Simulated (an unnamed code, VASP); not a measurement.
## FePt in VASP and in the unnamed code

File INCAR:

```
SYSTEM = FePt
ALGO     = Fast           ! electronic algorithm
EDIFF    = 1E-7           ! SCF threshold, eV
ENCUT    = 520            ! plane-wave cutoff, eV
GGA      = PE             ! functional
ISIF     = 2              ! what is computed and relaxed
ISMEAR   = 0              ! smearing method
ISPIN    = 2              ! spin polarisation
LASPH    = .True.         ! aspherical terms in the spheres
LCHARG   = .True.         ! write CHGCAR
LELF     = .True.         ! ELF
LMAXMIX  = 4              ! l up to which the mixer works
LORBIT   = 11             ! projections on sites
LREAL    = .False.        ! projectors in reciprocal space
LVHAR    = .True.       
LWAVE    = .False.        ! write WAVECAR
MAGMOM   = 3 0            ! initial moments
NBANDS   = 20             ! bands
NELM     = 150            ! most SCF steps
PREC     = Accurate       ! precision mode
SIGMA    = 0.1            ! smearing width, eV
```

KPOINTS

```
k-points
0
Gamma
  6 6 6
  0 0 0
```

POSCAR

```
FePt
1.0
   -1.8867859018     -1.8867859018     -3.7735718036
   -1.8867859018     -3.7735718036     -1.8867859018
   -3.7735718036     -1.8867859018     -1.8867859018
Fe Pt
1 1
Direct
    0.0000000000      0.0000000000      0.0000000000
    0.5000000000      0.5000000000      0.5000000000
```

Input for the unnamed code:

```yaml
crystal:
  lattice:
    - [1.8867859018, 1.8867859018, 3.7735718036]
    - [1.8867859018, 3.7735718036, 1.8867859018]
    - [3.7735718036, 1.8867859018, 1.8867859018]
  atoms:
    - { symbol: Fe, position: [0.0, 0.0, 0.0], spin: 3.0 }
    - { symbol: Pt, position: [0.5, 0.5, 0.5] }
basis:
  ecutwfc: 420
kpoints:
  mp_grid: { grid: [6, 6, 6] }
hamiltonian:
  xc: pbe
scf:
  occupations: { method: gaussian, width: 0.1 }
  lower_state_search: "off"
output:
  forces: true
  stress: true
  eigenvalues: true
  populations: true
magnetization:
  spin_polarized: true
```

Alike in both runs: task single point; functional PBE; k mesh 6 × 6 × 6; occupations gaussian, width 0.1 eV; collinear spin.

|  | VASP | unnamed code |
| --- | --- | --- |
| version | VASP 6.6.1 | unnamed code |
| potentials or method | VASP PAW PBE potentials, release 64 (Fe, Pt) | scalar-relativistic, plane waves, PAW |
| plane-wave cutoff (eV) | 520 | 420 |
| valence electrons in the cell | 18 | 34 |

|  | VASP | unnamed code | unnamed code less VASP |
| --- | --- | --- | --- |
| gap on the k mesh at the Fermi level (eV) | none | none | - |
| pressure (GPa) | 10.5 | 11.0 | +0.47 |
| net moment per atom (μB) | 1.53 | 1.54 | +0.001 |
| size of the moment on the site where the two differ most (μB) | 0.22 | 0.26 | +0.041 |

Site moments also hang on the region over which each program counts them. A gap of «none» marks a metal or a gap that the smearing closes. VASP's potentials hold 18 valence electrons a cell and the unnamed code's 34, so a difference there can come from the potentials and not from the codes.

The k mesh is coarse, so the values compare programs but aren't converged. Neither program's run includes spin-orbit coupling.

Cost of the runs:

- unnamed code: 3 s of wall time on 1 thread of an AMD EPYC 7R43 (Zen 3), started by `dft run input.yaml --threads 1 --pin off --max-ram 2560MiB --backend cpu --events-out ev --progress --plain --runs-dir out`.

Each run was timed once on a shared host, so it is rough. A time includes anything else that the run computed. The unnamed code was a development build.
